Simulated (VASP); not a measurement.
**GeSO: single point with r2SCAN**

The system is GeSO, a slab with vacuum.

```xyz
3
Lattice="3.0885 0.0000 0.0000 -1.5442 2.6747 0.0000 0.0000 0.0000 29.0143" Properties=species:S:1:pos:R:3 pbc="T T T"
Ge    0.0000    1.7831    9.1729
O     1.5442    0.8916   10.2253
S     1.5442    0.8916    7.6018
```

```yaml
Program: VASP 6.6.1
Task: single point
Functional: r2SCAN
Potentials_or_basis: VASP PAW PBE potentials, release 64 (Ge_d, O, S)
Cutoff: 520 eV
k_mesh: 12 × 12 × 1
Occupations: fermi-dirac, width 0.02 eV
Spin: no spin polarisation
```

```yaml
Largest_force: 0.035 eV/Å
Band_gap_on_the_k_mesh: zero (band 13 reaches -3.60 eV, above the bottom of band 14 at -3.64 eV)
```

Forces in eV/Å, atoms in the order of the input:
```
Ge   0.000  0.000 -0.035
O    0.000  0.000  0.025
S    0.000  0.000  0.011
```

Levels at points of the mesh, in eV from the Fermi level:
| k point | band 11 | band 12 | band 13 | band 14 | band 15 | band 16 |
| --- | --- | --- | --- | --- | --- | --- |
| (0.00, 0.00, 0.00) | -3.07 | -0.54 | 0.07 | 0.07 | 5.01 | 5.55 |
| (0.50, 0.00, 0.00) | -5.12 | -1.82 | -1.65 | 0.30 | 2.34 | 5.40 |

Run time: 8.2 min on 1 thread of Intel(R) Xeon(R) Platinum 8259CL CPU @ 2.50GHz (Skylake/Cascade Lake), with other jobs on the host, peak memory 0.44 GiB.

Caveat: the PAW data sets were made with another functional, which shifts forces and pressure a little.
